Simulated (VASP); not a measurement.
# Er4Br (I4/mmm) in VASP: single point with PBE

Aim: the single point of Er4Br with PBE.

Program: VASP 6.6.1. These are calculated values, not measurements. Logs are shortened: lines on timing, memory, paths and dates and some standing lists are left out, and cuts for length are marked.

**1. The cell of the first run**

The structure is tetragonal, space group I4/mmm (No. 139). Conventional cell: a = 5.613 Å, b = 5.613 Å, c = 9.371 Å, α = 90.00°, β = 90.00°, γ = 90.00°. Er (site symmetry mmm) has 2 Br at 2.81 Å and 4 Er at 3.40 Å within 3.7 Å. Er (site symmetry 4mm) has 1 Br at 2.77 Å and 4 Er at 3.40 Å within 3.6 Å. Within 3.6 Å of Br (site symmetry 4/mmm) lie 6 Er at 2.77 to 2.81 Å.

**2. Single point, PBE**

Contents of POSCAR:

```
Er4Br
1.0
   -2.8062998686      2.8062998686      4.6853279988
    2.8062998686     -2.8062998686      4.6853279988
    2.8062998686      2.8062998686     -4.6853279988
Er Br
4 1
Direct
    0.5000000000      0.0000000000      0.5000000000
    0.0000000000      0.5000000000      0.5000000000
    0.2047475638      0.2047475638      0.0000000000
    0.7952524362      0.7952524362      0.0000000000
    0.5000000000      0.5000000000      0.0000000000
```

Contents of INCAR.step1:

```
SYSTEM = Er4Br
PREC = Accurate ; ENCUT = 400
EDIFF = 1E-6 ; ISMEAR = 0
SIGMA = 0.1 ; LREAL = .False.
LASPH = .True. ; NELM = 200
ALGO = Normal ; ISIF = 2
LWAVE = .False. ; LCHARG = .True.
LMAXMIX = 6 ; GGA = PE
NBANDS = 30 ; GGA_COMPAT = .False.
NEDOS = 2001 ; LORBIT = 11
```

Contents of KPOINTS.step1:

```
regular mesh
0
Gamma
  8 8 8
  0 0 0
```

Contents of INCAR.step2:

```
SYSTEM = Er4Br
PREC = Accurate ; ENCUT = 400
EDIFF = 1E-6 ; ISMEAR = -5
SIGMA = 0.1 ; LREAL = .False.
LASPH = .True. ; NELM = 200
ALGO = Normal ; ISIF = 2
LWAVE = .False. ; LCHARG = .False.
LMAXMIX = 6 ; GGA = PE
LORBIT = 10 ; NEDOS = 1001
ICHARG = 11 ; GGA_COMPAT = .False.
```

Contents of KPOINTS.step2:

```
regular mesh
0
Gamma
  12 12 12
  0 0 0
```

Potentials or basis: VASP PAW PBE potentials, release 64 (Er_3, Br), 4f in core.

Command:

```bash
cat potpaw_PBE.64/Er_3/POTCAR potpaw_PBE.64/Br/POTCAR > POTCAR
cp INCAR.step1 INCAR
cp KPOINTS.step1 KPOINTS
mpirun -np 1 vasp_std > vasp.out
cp INCAR.step2 INCAR
cp KPOINTS.step2 KPOINTS
mpirun -np 1 vasp_std > vasp.out
```

OUTCAR:

```text
SYSTEM = Er4Br
   PREC = Accurate
   ENCUT = 400
   EDIFF = 1E-6
   ISMEAR = -5
   LREAL = .False.
   LASPH = .True.
   NELM = 200
   ISIF = 2
   GGA = PE
   LORBIT = 10
   ICHARG = 11

 ion  position               nearest neighbor table
   1  0.500  0.000  0.500-   5 2.81   5 2.81   3 3.40   3 3.40   4 3.40   4 3.40
   2  0.000  0.500  0.500-   5 2.81   5 2.81   3 3.40   3 3.40   4 3.40   4 3.40
   3  0.205  0.205  0.000-   5 2.77   2 3.40   1 3.40   2 3.40   1 3.40
   4  0.795  0.795  0.000-   5 2.77   2 3.40   1 3.40   1 3.40   2 3.40
   5  0.500  0.500  0.000-   3 2.77   4 2.77   1 2.81   2 2.81   1 2.81   2 2.81

  LATTYP: Found a body centered tetragonal cell.
 ALAT       =     5.6125997372
 C/A-ratio  =     1.6695749628

  Lattice vectors:

 A1 = (  -2.8062998686,   2.8062998686,   4.6853279988)
 A2 = (   2.8062998686,  -2.8062998686,   4.6853279988)
 A3 = (   2.8062998686,   2.8062998686,  -4.6853279988)

Analysis of symmetry for initial positions (statically):
=====================================================================
 Subroutine PRICEL returns:
 Original cell was already a primitive cell.

 Routine SETGRP: Setting up the symmetry group for a
 body centered tetragonal supercell.

 Subroutine GETGRP returns: Found 16 space group operations
 (whereof 16 operations were pure point group operations)
 out of a pool of 16 trial point group operations.

The static configuration has the point symmetry D_4h.

Analysis of symmetry for dynamics (positions and initial velocities):
=====================================================================
 Subroutine PRICEL returns:
 Original cell was already a primitive cell.

 Routine SETGRP: Setting up the symmetry group for a
 body centered tetragonal supercell.

 Subroutine GETGRP returns: Found 16 space group operations
 (whereof 16 operations were pure point group operations)
 out of a pool of 16 trial point group operations.

The dynamic configuration has the point symmetry D_4h.

 Subroutine INISYM returns: Found 16 space group operations
 (whereof 16 operations are pure point group operations),
 and found     1 'primitive' translations

----------------------------------------------------------------------------------------

                                     Primitive cell

  volume of cell :     147.5938

  direct lattice vectors                    reciprocal lattice vectors
    -2.806299869  2.806299869  4.685327999     0.000000000  0.178170553  0.106716115
     2.806299869 -2.806299869  4.685327999     0.178170553  0.000000000  0.106716115
     2.806299869  2.806299869 -4.685327999     0.178170553  0.178170553  0.000000000

  length of vectors
     6.140271685  6.140271685  6.140271685     0.207685038  0.207685038  0.251971213

  position of ions in fractional coordinates (direct lattice)
     0.500000000  0.000000000  0.500000000
     0.000000000  0.500000000  0.500000000
     0.204747564  0.204747564  0.000000000
     0.795252436  0.795252436  0.000000000
     0.500000000  0.500000000  0.000000000

  ion indices of the primitive-cell ions
   primitive index   ion index
                 1           1
                 2           2
                 3           3
                 4           4
                 5           5

----------------------------------------------------------------------------------------

 KPOINTS: regular mesh

Automatic generation of k-mesh.
 Grid dimensions read from file:
 generate k-points for:   12   12   12

 Generating k-lattice:

  Cartesian coordinates                     Fractional coordinates (reciprocal lattice)
     0.000000000  0.014847546  0.008893010     0.083333333  0.000000000 -0.000000000
     0.014847546  0.000000000  0.008893010     0.000000000  0.083333333 -0.000000000
     0.014847546  0.014847546  0.000000000     0.000000000  0.000000000  0.083333333

  Length of vectors
     0.017307087  0.017307087  0.020997601

  Shift w.r.t. Gamma in fractional coordinates (k-lattice)
     0.000000000  0.000000000  0.000000000

 TETIRR: Found   2206 inequivalent tetrahedra from    10368

 Subroutine IBZKPT returns following result:
 ===========================================

 Found    163 irreducible k-points:

 Following reciprocal coordinates:
            Coordinates               Weight
  0.000000  0.000000  0.000000      1.000000
  0.083333  0.000000  0.000000      8.000000
  0.166667  0.000000 -0.000000      8.000000
  0.250000  0.000000  0.000000      8.000000
  0.333333 -0.000000  0.000000      8.000000
  0.416667  0.000000 -0.000000      8.000000
[... 16 lines left out ...]
  0.500000  0.166667 -0.000000     16.000000
 -0.416667  0.166667  0.000000     16.000000
 [... further k-points ...]
   k-points           NKPTS =    163   k-points in BZ     NKDIM =    163   number of bands    NBANDS=     25
   number of dos      NEDOS =   1001   number of ions     NIONS =      5
   total plane-waves  NPLWV =  64000
   dimension x,y,z NGX =    40 NGY =   40 NGZ =   40
   dimension x,y,z NGXF=    80 NGYF=   80 NGZF=   80
   ions per type =               4   1
   NGX,Y,Z   is equivalent  to a cutoff of  10.83, 10.83, 10.83 a.u.
   NGXF,Y,Z  is equivalent  to a cutoff of  21.66, 21.66, 21.66 a.u.
 SYSTEM =  Er4Br
   PREC   = accura    normal or accurate (medium, high low for compatibility)
   ISTART =      0    job   : 0-new  1-cont  2-samecut
   ICHARG =     11    charge: 1-file 2-atom 10-const
   ISPIN  =      1    spin polarized calculation?
   LNONCOLLINEAR =      F non collinear calculations
   LSORBIT =      F    spin-orbit coupling
   LASPH  =      T    aspherical Exc in radial PAW
   ENCUT  =  400.0 eV  29.40 Ry    5.42 a.u.  10.01 10.01 10.01*2*pi/ulx,y,z
   NELM   =    200;   NELMIN=  2; NELMDL=  0     # of ELM steps
   EDIFF  = 0.1E-05   stopping-criterion for ELM
   LREAL  =      F    real-space projection
   EDIFFG = 0.1E-04   stopping-criterion for IOM
   NSW    =      0    number of steps for IOM
   IBRION =     -1    ionic relax: 0-MD 1-quasi-New 2-CG
   NFREE  =      0    steps in history (QN), initial steepest desc. (CG)
   ISIF   =      2    stress and relaxation
   ISYM   =      2    0-nonsym 1-usesym 2-fastsym
   POTIM  = 0.5000    time-step for ionic-motion
   TEBEG  =    0.0;   TEEND  =   0.0 temperature during run
   PSTRESS=    0.0 pullay stress
   NELECT =      43.0000    total number of electrons
   NUPDOWN=      -1.0000    fix difference up-down
   EMIN   =  10.00;   EMAX   =-10.00  energy-range for DOS
   EFERMI =   0.00;   METHOD = LEGACY
   ISMEAR =    -5;   SIGMA  =   0.10  broadening in eV -4-tet -1-fermi 0-gaus
   EFERMI_NEDOS =   21; number of points for ismear=-14 and -15
   IALGO  =     38    algorithm
   IMIX   =      4    mixing-type and parameters
     AMIX     =   0.40;   BMIX     =  1.00
     AMIX_MAG =   1.60;   BMIX_MAG =  1.00
  volume/ion in A,a.u.               =      29.52       199.20
  Fermi-wavevector in a.u.,A,eV,Ry     =   1.085280  2.050881 16.025372  1.177832
  Thomas-Fermi vector in A             =   2.221389
   LORBIT       =     10    0 simple, 1 ext, 2 COOP (PROOUT), +10 PAW based schemes
   GGA     = PE    functional components
   LHFCALC =     F    Hartree Fock is set to
   AEXX    =    0.0000 exact exchange contribution
   IVDW    =     0    specifies the selected vdW correction
   LEPSILON=     F    determine dielectric tensor
   LRPA    =     F    only Hartree local field effects (RPA)
 non-spin polarized calculation
 Fermi weights with tetrahedron method with Bloechl corrections
  energy-cutoff  :      400.00
  volume of cell :      147.59
 maximum number of plane-waves:      2702

 number of electron      43.0000006 magnetization

 Free energy of the ion-electron system (eV)
  ---------------------------------------------------
  ext. energy  EPLUGINS =         0.00000000
  ---------------------------------------------------
  free energy    TOTEN  =       -20.81501575 eV

  energy without entropy =      -20.81501575  energy(sigma->0) =      -20.81501575

 E-fermi :   3.2635     XC(G=0):  -9.7679

 val. band max:        3.2823217334   @ k =  -0.2500   0.0833   0.0000
 cond. band min:       3.2373060400   @ k =  -0.4167  -0.4167   0.2500
 fundamental gap:     -0.0450156934
 Fermi energy:         3.2634759644

 k-point     1 :       0.0000    0.0000    0.0000
  band No.  band energies     occupation
      1     -21.6435      2.00000
      2     -21.6294      2.00000
      3     -21.6237      2.00000
      4     -21.6237      2.00000
      5     -21.5703      2.00000
      6     -21.5703      2.00000
[... 17 lines left out ...]
     24       4.7528      0.00000
     25       4.9842      0.00000

 k-point     2 :       0.0833    0.0000    0.0000
  band No.  band energies     occupation
      1     -21.6559      2.00000
      2     -21.6435      2.00000
      3     -21.6266      2.00000
      4     -21.6017      2.00000
      5     -21.5724      2.00000
      6     -21.5690      2.00000
[... 17 lines left out ...]
     24       4.6870      0.00000
     25       4.9872      0.00000

 k-point     3 :       0.1667    0.0000   -0.0000
  band No.  band energies     occupation
      1     -21.6820      2.00000
      2     -21.6461      2.00000
      3     -21.6327      2.00000
      4     -21.5916      2.00000
      5     -21.5688      2.00000
      6     -21.5672      2.00000
[... 17 lines left out ...]
     24       4.5946      0.00000
     25       5.0632      0.00000

 k-point     4 :       0.2500    0.0000    0.0000
  band No.  band energies     occupation
      1     -21.6988      2.00000
      2     -21.6529      2.00000
      3     -21.6387      2.00000
      4     -21.5950      2.00000
      5     -21.5717      2.00000
      6     -21.5525      2.00000
[... 17 lines left out ...]
     24       4.4488      0.00000
     25       4.8223      0.00000

 k-point     5 :       0.3333   -0.0000    0.0000
  band No.  band energies     occupation
      1     -21.7029      2.00000
      2     -21.6617      2.00000
      3     -21.6430      2.00000
      4     -21.6031      2.00000
      5     -21.5760      2.00000
      6     -21.5511      2.00000
[... 17 lines left out ...]
     24       4.2599      0.00000
     25       4.8578      0.00000

 k-point     6 :       0.4167    0.0000   -0.0000
  band No.  band energies     occupation
      1     -21.6950      2.00000
      2     -21.6703      2.00000
      3     -21.6453      2.00000
      4     -21.6150      2.00000
      5     -21.5795      2.00000
      6     -21.5608      2.00000
[... 17 lines left out ...]
     24       4.0824      0.00000
     25       4.7066      0.00000
[... 393 lines left out ...]
 k-point    21 :       0.3333    0.1667    0.0000
  band No.  band energies     occupation
      1     -21.7058      2.00000
      2     -21.6981      2.00000
      3     -21.6422      2.00000
      4     -21.5942      2.00000
      5     -21.5822      2.00000
      6     -21.5412      2.00000
[... 17 lines left out ...]
     24       4.1393      0.00000
     25       4.7609      0.00000

 k-point    22 :       0.4167    0.1667   -0.0000
  band No.  band energies     occupation
      1     -21.7188      2.00000
      2     -21.6930      2.00000
      3     -21.6329      2.00000
      4     -21.6128      2.00000
      5     -21.5907      2.00000
      6     -21.5360      2.00000
[... 17 lines left out ...]
     24       4.1845      0.00000
     25       4.5845      0.00000

 k-point    23 :       0.5000    0.1667   -0.0000
  band No.  band energies     occupation
      1     -21.7370      2.00000
      2     -21.6784      2.00000
      3     -21.6337      2.00000
      4     -21.6091      2.00000
      5     -21.5898      2.00000
      6     -21.5348      2.00000
[... 17 lines left out ...]
     24       4.1895      0.00000
     25       4.5733      0.00000

 k-point    24 :      -0.4167    0.1667    0.0000
  band No.  band energies     occupation
      1     -21.7483      2.00000
      2     -21.6662      2.00000
      3     -21.6345      2.00000
      4     -21.6052      2.00000
      5     -21.5697      2.00000
      6     -21.5364      2.00000
[... 17 lines left out ...]
     24       4.1245      0.00000
     25       4.6742      0.00000

 [... further k-points ...]

------------------------ aborting loop because EDIFF is reached ----------------------------------------

  FORCE on cell =-STRESS in cart. coord.  units (eV):
  Direction    XX          YY          ZZ          XY          YZ          ZX
  --------------------------------------------------------------------------------------
  -------------------------------------------------------------------------------------
  Total        0.2268265      0.2268265      0.4281124      0.0000000     -0.0000000      0.0000000
  in kB        2.4622734      2.4622734      4.6472951      0.0000000     -0.0000000      0.0000000
  external PRESSURE =       3.1906140 kB  Pullay stress =       0.0000000 kB

 VOLUME and BASIS-vectors are now :
 -----------------------------------------------------------------------------
  energy-cutoff  :      400.00
  volume of cell :      147.59
      direct lattice vectors                 reciprocal lattice vectors
    -2.806299869  2.806299869  4.685327999     0.000000000  0.178170553  0.106716115
     2.806299869 -2.806299869  4.685327999     0.178170553  0.000000000  0.106716115
     2.806299869  2.806299869 -4.685327999     0.178170553  0.178170553  0.000000000

 POSITION                                       TOTAL-FORCE (eV/Angst)
 -----------------------------------------------------------------------------------
      0.00000      2.80630      0.00000        -0.000000     -0.000000      0.000000
      2.80630      0.00000      0.00000        -0.000000     -0.000000      0.000000
      0.00000      0.00000      1.91862         0.000000      0.000000      0.015947
      0.00000      0.00000      7.45204        -0.000000     -0.000000     -0.015947
      0.00000      0.00000      4.68533        -0.000000     -0.000000      0.000000
 -----------------------------------------------------------------------------------
    total drift:                               -0.000000     -0.000000      0.000000

  FREE ENERGIE OF THE ION-ELECTRON SYSTEM (eV)
  ---------------------------------------------------
  free  energy   TOTEN  =       -20.8150157532 eV

  energy  without entropy=      -20.8150157532  energy(sigma->0) =      -20.81501575

 total charge

# of ion       s       p       d       tot
------------------------------------------
    1        0.429   6.519   1.159   8.107
    2        0.429   6.519   1.159   8.107
    3        0.447   6.566   0.995   8.007
    4        0.447   6.566   0.995   8.007
    5        1.609   3.274   0.107   4.989
--------------------------------------------------
tot          3.359  29.443   4.415  37.217
```

Run time: 11 min. Hardware: 1 thread of Intel Xeon Platinum 8259CL at 2.50GHz (Skylake/Cascade Lake), shared host; peak memory 0.5 GiB.

Results:

| Property | Result |
| --- | --- |
| Valence electrons inside the program's atomic spheres | Er 8.11, 8.01 (each value once); Br 4.99 |

Caveat: spin-orbit coupling is left out, which moves the levels of the heavy elements; the 4f electrons are frozen in the core, so they carry no moment and show no levels; the run has no spin polarisation. Spin polarisation is off, so any magnetic state and its effect on volume and gap are missing.
